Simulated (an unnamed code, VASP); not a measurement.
# One calculation of RbH3, two programs

```xyz
4
Lattice="9.0498 0.0000 0.0000 0.0000 2.2354 1.6274 0.0000 -2.2354 1.6274" Properties=species:S:1:pos:R:3 pbc="T T T"
Rb    0.0000    0.0000    2.9749
H     6.8110    0.0000    1.9867
H     4.5249    0.0000    2.8162
H     2.2389    0.0000    1.9867
```

Alike in both runs: task relaxation of cell and atoms; functional PBE; k mesh 2 × 6 × 6; occupations gaussian, width 0.1 eV; no spin polarisation.

|  | VASP | unnamed code |
| --- | --- | --- |
| version | VASP 6.6.1 | unnamed code |
| potentials or method | VASP PAW PBE potentials, release 64 (Rb_sv, H) | scalar-relativistic, plane waves, PAW |
| plane-wave cutoff (eV) | 600 | 420 |
| valence electrons in the cell | 12 | 12 |

```tsv
	VASP	unnamed code	unnamed code less VASP
gap on the k mesh at the Fermi level, each at its own relaxed structure (eV)	1.72	1.73	+0.012
relaxed volume (Å³/atom)	16.84	17.33	+0.488
relaxed length of the cell vector where the two differ most in proportion (Å)	3.625	3.680	+0.0544
```

Cost of the runs:

- unnamed code: 57 s of wall time on 1 thread of an Arm Neoverse V1, started by `dft run input.yaml --threads 1 --pin off --max-ram 2048MiB --backend cpu --events-out ev --progress --plain --runs-dir out`.

Each run was timed once on a shared host, so it is rough. The unnamed code's time covers its whole relaxation, of 24 steps. The unnamed code was a development build.
